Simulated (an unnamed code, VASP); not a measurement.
Si: VASP beside the unnamed code

```xyz
8
Lattice="-3.8319 0.0000 0.0000 0.0000 0.0000 -6.3418 0.0000 -6.6371 0.0000" Properties=species:S:1:pos:R:3 pbc="T T T"
Si   -1.7910   -1.1062   -5.9417
Si   -3.9569   -4.4247   -5.9417
Si    0.1250   -2.2124   -2.7708
Si   -2.0410   -5.5309   -2.7708
Si   -2.0410   -1.1062   -3.5710
Si   -3.7069   -4.4247   -3.5710
Si   -0.1250   -2.2124   -0.4001
Si   -1.7910   -5.5309   -0.4001
```

Change from the starting cell: mode 18 (488.1 1/cm) frozen in, largest displacement +0.125 Å.

Alike in both runs: task single point; functional r2SCAN; k mesh 8 × 4 × 4; occupations gaussian, width 0.05 eV; no spin polarisation.

```csv
,VASP,unnamed code
version,VASP 6.6.1,unnamed code
potentials or method,"VASP PAW PBE potentials, release 64 (Si)","scalar-relativistic, plane waves, PAW"
plane-wave cutoff (eV),550,500
valence electrons in the cell,32,32
```

The unnamed code gave:

```
gap on the k mesh at the Fermi level (eV)                     : 0.17
least direct gap on the mesh (eV)                             : 0.17
pressure (GPa)                                                : 2.8
traceless stress, the component that is largest in VASP (GPa) : -2.34
rms of the force components (eV/Å)                            : 1.919
```

Problem. Which values does VASP return?

Solution. gap on the k mesh at the Fermi level (eV): 0.19; least direct gap on the mesh (eV): 0.19; pressure (GPa): 2.6; traceless stress, the component that is largest in VASP (GPa): -2.35; rms of the force components (eV/Å): 1.911.

VASP's potentials were made for PBE, not for r2SCAN. Atom by atom the forces differ by 0.008 eV/Å (rms over components). With one functional, cell and mesh, what is left measures potentials, basis and numerics.

How long it took:

- unnamed code: 6.5 s of wall time on 2 threads of an Intel Xeon 6975P-C (Granite Rapids), started by `dft run input.yaml --threads 2 --pin off --max-ram 5120MiB --backend cpu --events-out ev --progress --plain --runs-dir out`.

Each time is that of a single run on a host shared with other jobs, which can slow it. A time includes anything else that the run computed. The unnamed code was a development build. These times show the scale of the cost.
